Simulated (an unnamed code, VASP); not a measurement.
Two plane-wave programs on Rb

INCAR

```
  PREC = Accurate
  ENCUT = 600
  EDIFF = 1E-6
  ISMEAR = 0
  SIGMA = 0.1
  LREAL = F
  LASPH = T
  NELM = 100
  ALGO = Fast
  ISIF = 3
  LWAVE = F
  LCHARG = F
  GGA = PE
  IBRION = 2
  NSW = 100
  EDIFFG = -0.002
```

The input KPOINTS:

```
Automatic mesh
0
Gamma
  16 16 16
```

Contents of POSCAR:

```
Rb
1.0
   -2.8025000000      2.8025000000      2.8025000000
    2.8025000000     -2.8025000000      2.8025000000
    2.8025000000      2.8025000000     -2.8025000000
Rb
1
Direct
    0.0000000000      0.0000000000      0.0000000000
```

Input for the unnamed code:

```yaml
crystal:
  lattice:
    - [-2.8025, 2.8025, 2.8025]
    - [2.8025, -2.8025, 2.8025]
    - [2.8025, 2.8025, -2.8025]
  atoms:
    - { symbol: Rb, position: [0.0, 0.0, 0.0] }
basis:
  ecutwfc: 420
kpoints:
  mp_grid: { grid: [16, 16, 16] }
hamiltonian:
  xc: pbe
  pseudopotentials: { kind: paw }
scf:
  occupations: { method: gaussian, width: 0.1 }
output:
  forces: true
  stress: true
  eigenvalues: true
relax:
  adjacent_minimum: "off"
  f_tol: 0.002
  max_steps: 80
  cell: { stress_tol: 0.02 }
```

Alike in both runs: task relaxation of cell and atoms; functional PBE; k mesh 16 × 16 × 16; occupations gaussian, width 0.1 eV; no spin polarisation.

```csv
,VASP,unnamed code
version,VASP 6.6.1,unnamed code
potentials or method,"VASP PAW PBE potentials, release 64 (Rb_sv)","scalar-relativistic, plane waves, PAW"
plane-wave cutoff (eV),600,420
valence electrons in the cell,9,9
```

```csv
,VASP,unnamed code,unnamed code less VASP
"gap on the k mesh at the Fermi level, each at its own relaxed structure (eV)",none,none,-
relaxed volume (Å³/atom),90.98,90.96,-0.022
relaxed length of the cell vector where the two differ most in proportion (Å),4.907,4.907,-0.0004
```

A gap of «none» marks a metal or a gap that the smearing closes.

How long it took:

- unnamed code: 28 s of wall time on 1 thread of an Arm Neoverse V2, started by `dft run input.yaml --threads 1 --pin off --max-ram 3072MiB --backend cpu --events-out ev --progress --plain --runs-dir out`.

Each run was timed once on a host shared with other jobs, which can slow it. The unnamed code's time covers its whole relaxation, of 4 steps. The unnamed code was a development build.
